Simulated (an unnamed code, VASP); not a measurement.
**Cd2SnO3: VASP beside the unnamed code**

```xyz
6
Lattice="3.7867 0.0000 0.0000 -1.8933 3.2794 0.0000 0.0000 0.0000 8.0720" Properties=species:S:1:pos:R:3 pbc="T T T"
Cd    1.8933    1.0931    2.6460
Cd    1.8933    1.0931    5.4260
Sn    0.0000    0.0000    0.0000
O     0.0000    0.0000    4.0360
O     0.0000    2.1863    0.0000
O     0.0000    2.1863    4.0360
```

Change from the starting cell: species swapped into the La2Al3Ge type (P-6m2, No. 187).

Alike in both runs: functional PBE; k mesh 12 × 12 × 6; occupations gaussian, width 0.1 eV; no spin polarisation.

The unnamed code relaxed the structure, and its values are those at the end. VASP's run is a single point on that final structure, the one shown.

|  | VASP | unnamed code |
| --- | --- | --- |
| version | VASP 6.6.1 | unnamed code |
| potentials or method | VASP PAW PBE potentials, release 64 (Cd, Sn_d, O) | scalar-relativistic, plane waves, PAW |
| plane-wave cutoff (eV) | 520 | 420 |
| valence electrons in the cell | 56 | 72 |

VASP gave:

| Quantity | Value |
| --- | --- |
| gap on the k mesh at the Fermi level (eV) | none |
| pressure (GPa) | 0.3 |
| rms of the force components (eV/Å) | 0.024 |

**Question.** Which values does the unnamed code return?

**Answer.** gap on the k mesh at the Fermi level (eV): none; pressure (GPa): 0.0; rms of the force components (eV/Å): 0.001.

A gap of «none» marks a metal or a gap that the smearing closes. VASP's potentials hold 56 valence electrons a cell and the unnamed code's 72, so a difference there can come from the potentials and not from the codes.

How long it took:

- unnamed code: 134 s of wall time on 1 thread of an Intel Xeon at 2.7 GHz, started by `dft run input.yaml --threads 1 --pin off --max-ram 2560MiB --backend cpu --events-out ev --progress --plain --runs-dir out`.

Each time is that of a single run on a host shared with other jobs, which can slow it. The unnamed code's time covers its whole relaxation, of 4 steps. The unnamed code was a development build. These times show the scale of the cost.
